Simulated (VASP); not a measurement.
Input of a VASP 6.6.1 run:

INCAR

```
SYSTEM = ZrS2
ALGO = Normal
DIPOL = 0.5 0.5 0.634
EDIFF = 1E-6
ENCUT = 400
GGA = PE
GGA_COMPAT = .FALSE.
IDIPOL = 3
ISIF = 2
ISMEAR = 0
IVDW = 12
LASPH = .TRUE.
LCHARG = .FALSE.
LDIPOL = .TRUE.
LREAL = .FALSE.
LWAVE = .FALSE.
NBANDS = 19
NELM = 120
NELMDL = -8
PREC = Accurate
SIGMA = 0.04
```

The input KPOINTS:

```
k-points
0
G
  12 12 1
  0 0 0
```

Contents of POSCAR:

```
ZrS2
1.0
    3.6564276499      0.0000000000      0.0000000000
   -1.8282138249      3.1665592319      0.0000000000
    0.0000000000      0.0000000000     24.0600000000
S Zr
2 1
Direct
    0.6666666667      0.3333333333      0.5736717435
    0.3333333333      0.6666666667      0.6944850988
    0.0000000000      0.0000000000      0.6340171487
```

Potentials or basis: VASP PAW PBE potentials, release 64 (S, Zr_sv).

The run is started by

```bash
$ cat potpaw_PBE.64/S/POTCAR potpaw_PBE.64/Zr_sv/POTCAR > POTCAR
$ mpirun -np 1 vasp_std > vasp.out
```

(1) What does it give for the band gap on the k mesh?

(2) Predict the dispersion energy per atom.

(3) Predict the largest force.

Answers

(1) 1.13 eV (least direct gap 1.69 eV).

(2) -0.245 eV.

(3) 0.040 eV/Å.

Run time: the PBE+D3(BJ) single point behind this (3 atoms in its input) took 1.7 min of wall time on one MPI rank of Intel Xeon 8481C. The host was shared with other jobs, which can slow a run.
